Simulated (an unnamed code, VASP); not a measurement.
**K: VASP beside the unnamed code**

```
CELL_PARAMETERS angstrom
0.00000 3.18028 3.18028
3.18028 0.00000 3.18028
3.18028 3.18028 0.00000
ATOMIC_POSITIONS crystal
K 0.00000 0.00000 0.00000
```

Alike in both runs: task single point; functional LDA; k mesh 12 × 12 × 12; occupations fermi-dirac, width 0.08 eV; no spin polarisation.

|  | VASP | unnamed code |
| --- | --- | --- |
| version | VASP 6.6.1 | unnamed code |
| potentials or method | VASP PAW LDA potentials, release 64 (K_sv), cutoff 520 eV | all-electron LAPW, scalar-relativistic |

```tsv
	VASP	unnamed code	unnamed code less VASP
pressure (GPa)	0.0	0.0	+0.02
```

LDA's correlation is that of Perdew and Zunger in VASP and of Perdew and Wang (1992) in the unnamed code. The unnamed code ran all-electron here, and VASP with PAW potentials.

Run times:

- unnamed code: 3.6 s of wall time on 1 thread of an Arm Neoverse V1, started by `dft run input.yaml --threads 1 --pin off --max-ram 2048MiB --backend cpu --events-out ev --progress --plain --runs-dir out`.

Each run was timed once on a shared host, so it is rough. A run may also have computed things that aren't shown. The unnamed code was a development build.
